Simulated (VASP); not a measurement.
Input of a VASP 6.6.1 run:

INCAR

```
SYSTEM = TlCr2
  PREC = Accurate
  ENCUT = 520
  EDIFF = 1E-6
  ISMEAR = 0
  SIGMA = 0.1
  LREAL = .FALSE.
  LASPH = .TRUE.
  NELM = 60
  ALGO = Normal
  ISIF = 2
  LWAVE = .FALSE.
  LCHARG = .FALSE.
  GGA = PE
  NBANDS = 46
```

File KPOINTS:

```
regular mesh
0
G
  6 6 6
  0 0 0
```

File POSCAR:

```
TlCr2
1.0
    0.0000000000      3.5905738387      3.5905738387
    3.5905738387      0.0000000000      3.5905738387
    3.5905738387      3.5905738387      0.0000000000
Cr Tl
4 2
Direct
    0.1250000000      0.1250000000      0.1250000000
    0.6250000000      0.1250000000      0.1250000000
    0.1250000000      0.1250000000      0.6250000000
    0.1250000000      0.6250000000      0.1250000000
    0.5000000000      0.5000000000      0.5000000000
    0.7500000000      0.7500000000      0.7500000000
```

Potentials or basis: VASP PAW PBE potentials, release 64 (Cr_pv, Tl_d).

Launch:

```sh
$ cat potpaw_PBE.64/Cr_pv/POTCAR potpaw_PBE.64/Tl_d/POTCAR > POTCAR
$ mpirun -np 1 vasp_std > vasp.out
```

Problem. Estimate the pressure.

Solution. -0.3 GPa.

Problem. Estimate the band gap on the k mesh.

Solution. Zero (bands 37 and 38 overlap by 1.07 eV).

Caveat: spin-orbit coupling is left out, which moves the levels of the heavy elements; the run has no spin polarisation. Spin polarisation is off, so any magnetic state and its effect on volume and gap are missing.

Time and hardware: the PBE single point behind this (6 atoms in its input) took 54 s of wall time on one MPI rank of Intel Xeon Platinum 8488C (Sapphire Rapids). The host was shared, so the time is rough.
